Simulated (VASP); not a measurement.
# TiO2 (I4_1/amd) in VASP: relaxation of cell and atoms with PBE

Aim: the relaxation of cell and atoms of TiO2 with PBE.

Program: VASP 6.6.1. These are calculated values, not measurements. Logs are shortened: lines on timing, memory, paths and dates and some standing lists are left out, and cuts for length are marked.

## (1) The cell of the first run

Symmetry: I4_1/amd, No. 141, tetragonal system. Conventional cell: a = 3.755 Å, b = 3.755 Å, c = 9.505 Å, α = 90.00°, β = 90.00°, γ = 90.00°. Within 2.5 Å of Ti (site symmetry -4m2) lie 6 O at 1.92 to 1.98 Å. Within 2.5 Å of O (site symmetry 2mm) lie 3 Ti at 1.92 to 1.98 Å and 2 O at 2.45 Å.

## (2) Relaxation of cell and atoms, PBE, target pressure 8 GPa, at which the enthalpy is minimised

Contents of INCAR:

```
ALGO     = Normal         # electronic algorithm
EDIFF    = 1E-6           # SCF threshold, eV
EDIFFG   = -0.008         # ionic threshold
ENCUT    = 600            # plane-wave cutoff, eV
GGA      = PE             # functional
IBRION   = 2              # ionic algorithm
ISIF     = 3              # what is computed and relaxed
ISMEAR   = 0              # smearing method
LASPH    = True           # aspherical terms in the spheres
LCHARG   = False          # write CHGCAR
LREAL    = False          # projectors in reciprocal space
LWAVE    = False          # write WAVECAR
NELM     = 80             # most SCF steps
NSW      = 70             # ionic steps
PREC     = Accurate       # precision mode
PSTRESS  = 80.0         
SIGMA    = 0.02           # smearing width, eV
```

Contents of KPOINTS:

```
k-points
0
Gamma
  10 10 10
```

Contents of POSCAR:

```
TiO2
1.0
   -1.8774263522      1.8774263522      4.7526724765
    1.8774263522     -1.8774263522      4.7526724765
    1.8774263522      1.8774263522     -4.7526724765
Ti O
2 4
Direct
    0.0000000000      0.0000000000      0.0000000000
    0.7500000000      0.2500000000      0.5000000000
    0.9578159530      0.4578159530      0.5000000000
    0.2078159530      0.2078159530      0.0000000000
    0.5421840470      0.0421840470      0.5000000000
    0.7921840470      0.7921840470      0.0000000000
```

Potentials or basis: VASP PAW PBE potentials, release 64 (Ti_sv, O).

On the command line:

```
$ cat potpaw_PBE.64/Ti_sv/POTCAR potpaw_PBE.64/O/POTCAR > POTCAR
$ mpirun -np 1 vasp_std > vasp.out
```

OUTCAR:

```text
EDIFF = 1E-6
   EDIFFG = -0.008
   ENCUT = 600
   GGA = PE
   IBRION = 2
   ISIF = 3
   ISMEAR = 0
   LASPH = True
   LREAL = False
   NELM = 80
   NSW = 70
   PREC = Accurate
   PSTRESS = 80.0

 ion  position               nearest neighbor table
   1  0.000  0.000  0.000-   5 1.92   3 1.92   5 1.92   3 1.92   4 1.98   6 1.98
   2  0.750  0.250  0.500-   6 1.92   4 1.92   6 1.92   4 1.92   3 1.98   5 1.98
   3  0.958  0.458  0.500-   1 1.92   1 1.92   2 1.98
   4  0.208  0.208  0.000-   2 1.92   2 1.92   1 1.98
   5  0.542  0.042  0.500-   1 1.92   1 1.92   2 1.98
   6  0.792  0.792  0.000-   2 1.92   2 1.92   1 1.98

  LATTYP: Found a body centered tetragonal cell.
 ALAT       =     3.7548527044
 C/A-ratio  =     2.5314827774

  Lattice vectors:

 A1 = (  -1.8774263522,   1.8774263522,   4.7526724765)
 A2 = (   1.8774263522,  -1.8774263522,   4.7526724765)
 A3 = (   1.8774263522,   1.8774263522,  -4.7526724765)

Analysis of symmetry for initial positions (statically):
=====================================================================
 Subroutine PRICEL returns:
 Original cell was already a primitive cell.

 Routine SETGRP: Setting up the symmetry group for a
 body centered tetragonal supercell.

 Subroutine GETGRP returns: Found 16 space group operations
 (whereof  8 operations were pure point group operations)
 out of a pool of 16 trial point group operations.

The static configuration has the point symmetry D_2d.
 The point group associated with its full space group is D_4h.

Analysis of symmetry for dynamics (positions and initial velocities):
=====================================================================
 Subroutine PRICEL returns:
 Original cell was already a primitive cell.

 Routine SETGRP: Setting up the symmetry group for a
 body centered tetragonal supercell.

 Subroutine GETGRP returns: Found 16 space group operations
 (whereof  8 operations were pure point group operations)
 out of a pool of 16 trial point group operations.

The dynamic configuration has the point symmetry D_2d.
 The point group associated with its full space group is D_4h.

 Subroutine INISYM returns: Found 16 space group operations
 (whereof  8 operations are pure point group operations),
 and found     1 'primitive' translations

----------------------------------------------------------------------------------------

                                     Primitive cell

  volume of cell :      67.0075

  direct lattice vectors                    reciprocal lattice vectors
    -1.877426352  1.877426352  4.752672476     0.000000000  0.266322031  0.105203967
     1.877426352 -1.877426352  4.752672476     0.266322031  0.000000000  0.105203967
     1.877426352  1.877426352 -4.752672476     0.266322031  0.266322031  0.000000000

  length of vectors
     5.444020122  5.444020122  5.444020122     0.286348213  0.286348213  0.376636229

  position of ions in fractional coordinates (direct lattice)
     0.000000000  0.000000000  0.000000000
     0.750000000  0.250000000  0.500000000
     0.957815953  0.457815953  0.500000000
     0.207815953  0.207815953  0.000000000
     0.542184047  0.042184047  0.500000000
     0.792184047  0.792184047  0.000000000

  ion indices of the primitive-cell ions
   primitive index   ion index
                 1           1
                 2           2
                 3           3
                 4           4
                 5           5
                 6           6

----------------------------------------------------------------------------------------

 KPOINTS: k-points

Automatic generation of k-mesh.
 Grid dimensions read from file:
 generate k-points for:   10   10   10

 Generating k-lattice:

  Cartesian coordinates                     Fractional coordinates (reciprocal lattice)
     0.000000000  0.026632203  0.010520397     0.100000000  0.000000000  0.000000000
     0.026632203  0.000000000  0.010520397     0.000000000  0.100000000  0.000000000
     0.026632203  0.026632203  0.000000000     0.000000000  0.000000000  0.100000000

  Length of vectors
     0.028634821  0.028634821  0.037663623

  Shift w.r.t. Gamma in fractional coordinates (k-lattice)
     0.000000000  0.000000000  0.000000000

 Subroutine IBZKPT returns following result:
 ===========================================

 Found    102 irreducible k-points:

 Following reciprocal coordinates:
            Coordinates               Weight
  0.000000  0.000000  0.000000      1.000000
  0.100000  0.000000  0.000000      8.000000
  0.200000  0.000000  0.000000      8.000000
  0.300000  0.000000  0.000000      8.000000
  0.400000  0.000000  0.000000      8.000000
  0.500000  0.000000  0.000000      4.000000
[... 16 lines left out ...]
  0.300000  0.300000  0.000000      8.000000
  0.400000  0.300000  0.000000     16.000000
 [... further k-points ...]
   k-points           NKPTS =    102   k-points in BZ     NKDIM =    102   number of bands    NBANDS=     28
   number of dos      NEDOS =    301   number of ions     NIONS =      6
   total plane-waves  NPLWV = 110592
   dimension x,y,z NGX =    48 NGY =   48 NGZ =   48
   dimension x,y,z NGXF=    96 NGYF=   96 NGZF=   96
   ions per type =               2   4
   NGX,Y,Z   is equivalent  to a cutoff of  14.66, 14.66, 14.66 a.u.
   NGXF,Y,Z  is equivalent  to a cutoff of  29.32, 29.32, 29.32 a.u.
 SYSTEM =  unknown system
   PREC   = accura    normal or accurate (medium, high low for compatibility)
   ISTART =      0    job   : 0-new  1-cont  2-samecut
   ICHARG =      2    charge: 1-file 2-atom 10-const
   ISPIN  =      1    spin polarized calculation?
   LNONCOLLINEAR =      F non collinear calculations
   LSORBIT =      F    spin-orbit coupling
   LASPH  =      T    aspherical Exc in radial PAW
   ENCUT  =  600.0 eV  44.10 Ry    6.64 a.u.  10.87 10.87 10.87*2*pi/ulx,y,z
   NELM   =     80;   NELMIN=  2; NELMDL= -5     # of ELM steps
   EDIFF  = 0.1E-05   stopping-criterion for ELM
   LREAL  =      F    real-space projection
   EDIFFG = -.8E-02   stopping-criterion for IOM
   NSW    =     70    number of steps for IOM
   IBRION =      2    ionic relax: 0-MD 1-quasi-New 2-CG
   NFREE  =      1    steps in history (QN), initial steepest desc. (CG)
   ISIF   =      3    stress and relaxation
   ISYM   =      2    0-nonsym 1-usesym 2-fastsym
   POTIM  = 0.5000    time-step for ionic-motion
   TEBEG  =    0.0;   TEEND  =   0.0 temperature during run
   PSTRESS=   80.0 pullay stress
   NELECT =      48.0000    total number of electrons
   NUPDOWN=      -1.0000    fix difference up-down
   EMIN   =  10.00;   EMAX   =-10.00  energy-range for DOS
   EFERMI =   0.00;   METHOD = LEGACY
   ISMEAR =     0;   SIGMA  =   0.02  broadening in eV -4-tet -1-fermi 0-gaus
   EFERMI_NEDOS =   21; number of points for ismear=-14 and -15
   IALGO  =     38    algorithm
   IMIX   =      4    mixing-type and parameters
     AMIX     =   0.40;   BMIX     =  1.00
     AMIX_MAG =   1.60;   BMIX_MAG =  1.00
  volume/ion in A,a.u.               =      11.17        75.36
  Fermi-wavevector in a.u.,A,eV,Ry     =   1.464808  2.768086 29.193507  2.145662
  Thomas-Fermi vector in A             =   2.580740
   LORBIT       =      0    0 simple, 1 ext, 2 COOP (PROOUT), +10 PAW based schemes
   GGA     = PE    functional components
   LHFCALC =     F    Hartree Fock is set to
   AEXX    =    0.0000 exact exchange contribution
   IVDW    =     0    specifies the selected vdW correction
   LEPSILON=     F    determine dielectric tensor
   LRPA    =     F    only Hartree local field effects (RPA)
 conjugate gradient relaxation of ions
 non-spin polarized calculation
 Gauss-broadening in eV      SIGMA  =   0.02
  energy-cutoff  :      600.00
  volume of cell :       67.01
 maximum number of plane-waves:      2274
 NGX is ok and might be reduce to    48

--------------------------------------- Ionic step        1  -------------------------------------------

 number of electron      47.9999997 magnetization

 Free energy of the ion-electron system (eV)
  ---------------------------------------------------
  ext. energy  EPLUGINS =         0.00000000
  ---------------------------------------------------
  free energy    TOTEN  =       -53.77851714 eV

  energy without entropy =      -53.77851714  energy(sigma->0) =      -53.77851714

------------------------ aborting loop because EDIFF is reached ----------------------------------------

  FORCE on cell =-STRESS in cart. coord.  units (eV):
  Direction    XX          YY          ZZ          XY          YZ          ZX
  --------------------------------------------------------------------------------------
  -------------------------------------------------------------------------------------
  Total        4.0220784      4.0220784      4.1422453      0.0000000     -0.0000000      0.0000000
  in kB       96.1695126     96.1695126     99.0427517      0.0000000     -0.0000000      0.0000000
  external PRESSURE =      17.1272590 kB  Pullay stress =      80.0000000 kB
[... 109 lines left out ...]
  energy  without entropy=      -53.8069430607  energy(sigma->0) =      -53.80694306

  enthalpy is  TOTEN    =       -50.4364870930 eV   P V=        3.3704559677

[... ionic steps 4 to 7 ...]

--------------------------------------- Ionic step        8  -------------------------------------------

 number of electron      48.0000003 magnetization

------------------------ aborting loop because EDIFF is reached ----------------------------------------
[... 79 lines left out ...]
--------------------------------------- Ionic step       10  -------------------------------------------

 number of electron      48.0000005 magnetization

 Free energy of the ion-electron system (eV)
  ---------------------------------------------------
  ext. energy  EPLUGINS =         0.00000000
  ---------------------------------------------------
  free energy    TOTEN  =       -53.79270631 eV

  energy without entropy =      -53.79270631  energy(sigma->0) =      -53.79270631

 E-fermi :   3.6890     XC(G=0): -10.8244

 val. band max:        3.5613349039   @ k =  -0.4000   0.4000   0.0000
 cond. band min:       5.6258192994   @ k =   0.0000   0.0000   0.0000
 fundamental gap:      2.0644843954
 Fermi energy:         3.6889849260

 k-point     1 :       0.0000    0.0000    0.0000
  band No.  band energies     occupation
      1     -52.8324      2.00000
      2     -52.7662      2.00000
      3     -29.3130      2.00000
      4     -29.0663      2.00000
      5     -29.0663      2.00000
      6     -28.9884      2.00000
[... 733 lines left out ...]
     27       7.1758      0.00000
     28       7.2848      0.00000

 [... further k-points ...]

------------------------ aborting loop because EDIFF is reached ----------------------------------------

  FORCE on cell =-STRESS in cart. coord.  units (eV):
  Direction    XX          YY          ZZ          XY          YZ          ZX
  --------------------------------------------------------------------------------------
  -------------------------------------------------------------------------------------
  Total        3.3159340      3.3159340      3.3199054      0.0000000     -0.0000000      0.0000000
  in kB       79.1494651     79.1494651     79.2442596      0.0000000     -0.0000000      0.0000000
  external PRESSURE =      -0.8189367 kB  Pullay stress =      80.0000000 kB
[... 25 lines left out ...]
  energy  without entropy=      -53.7927063088  energy(sigma->0) =      -53.79270631

  enthalpy is  TOTEN    =       -50.4411394529 eV   P V=        3.3515668559

 reached required accuracy - stopping structural energy minimisation
```

It took 32 min on 1 thread of AMD EPYC 9R14 (Zen 4), shared host; peak memory 0.44 GiB.

Results:

```yaml
Free_energy: -53.7927 eV
Relaxed_volume: 11.19 Å³/atom
Relaxed_cell: a = 5.408 Å, b = 5.408 Å, c = 5.408 Å, α = 139.10°, β = 139.10°, γ = 59.22°
Space_group_after_relaxing_to_0.1_Å: I4_1/amd (No. 141)
Energy_change_on_relaxing_the_run_minimises_the_enthalpy: -2.4 meV/atom
Ionic_steps: 10
Pressure_after_relaxing: 7.9 GPa
Band_gap_on_the_k_mesh: 2.06 eV (least direct gap 2.45 eV)
```

The path:
| step | energy change (eV) | largest force (eV/Å) | pressure (GPa) | volume (Å³) |
| --- | --- | --- | --- | --- |
| 1 | 0.0000 | 0.1721 | 9.71 | 67.01 |
| 2 | -0.0552 | 0.0672 | 5.17 | 68.17 |
| 3 | -0.0284 | 0.0665 | 7.71 | 67.50 |
| 4 | -0.0253 | 0.0417 | 7.81 | 67.42 |
| 5 | -0.0143 | 0.0309 | 8.19 | 67.16 |
| 6 | -0.0149 | 0.0158 | 8.13 | 67.15 |
| 7 | -0.0152 | 0.0212 | 7.97 | 67.14 |
| 8 | -0.0152 | 0.0195 | 7.98 | 67.14 |
| 9 | -0.0149 | 0.0121 | 7.97 | 67.14 |
| 10 | -0.0142 | 0.0005 | 7.92 | 67.12 |

Final structure:
```yaml
crystal:
  lattice:
    - [-1.88926, 1.88926, 4.70135]
    - [1.88926, -1.88926, 4.70135]
    - [1.88926, 1.88926, -4.70135]
  atoms:
    - { symbol: Ti, position: [0.00000, 0.00000, 0.00000] }
    - { symbol: Ti, position: [0.75000, 0.25000, 0.50000] }
    - { symbol: O, position: [0.96047, 0.46047, 0.50000] }
    - { symbol: O, position: [0.21047, 0.21047, 0.00000] }
    - { symbol: O, position: [0.53953, 0.03953, 0.50000] }
    - { symbol: O, position: [0.78953, 0.78953, 0.00000] }
```

Caveat: the cell is relaxed towards a set pressure, so the run minimises the enthalpy, not the energy.
